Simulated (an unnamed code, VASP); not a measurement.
Two plane-wave programs on TeF

```
Te F
1.0
     3.45761    0.00000    0.00000
     0.00000    3.45761    0.00000
     0.00000    0.00000    3.45761
Te F
1 1
Cartesian
  1.7288 1.7288 1.7288
  0.0000 0.0000 0.0000
```

Change from the starting cell: species swapped into the ZnAu type (Pm-3m, No. 221).

Alike in both runs: task single point; functional PBE; k mesh 6 × 6 × 6; occupations gaussian, width 0.1 eV; no spin polarisation.

|  | VASP | unnamed code |
| --- | --- | --- |
| version | VASP 6.6.1 | unnamed code |
| potentials or method | VASP PAW PBE potentials, release 64 (Te, F) | scalar-relativistic, plane waves, PAW |
| plane-wave cutoff (eV) | 520 | 420 |
| valence electrons in the cell | 13 | 23 |

|  | VASP | unnamed code | unnamed code less VASP |
| --- | --- | --- | --- |
| gap on the k mesh at the Fermi level (eV) | none | none | - |
| pressure (GPa) | -9.6 | -9.3 | +0.25 |

A gap of «none» marks a metal or a gap that the smearing closes. VASP's potentials hold 13 valence electrons a cell and the unnamed code's 23, so a difference there can come from the potentials and not from the codes.

Spin-orbit coupling is off throughout.

Cost of the runs:

|  | VASP | unnamed code |
| --- | --- | --- |
| wall time | not given | 0.77 s |
| run on | 1 core | 1 thread |
| processor | Intel Xeon Platinum 8488C (Sapphire Rapids) | Arm Neoverse V2 |
| launch command | `mpirun -np 1 vasp_std > vasp.out` | `dft run input.yaml --threads 1 --pin off --max-ram 2560MiB --backend cpu --events-out ev --progress --plain --runs-dir out` |

Each time is that of a single run on a shared host, so it is rough. A time includes anything else that the run computed. The unnamed code was a development build. These times show the scale of the cost.
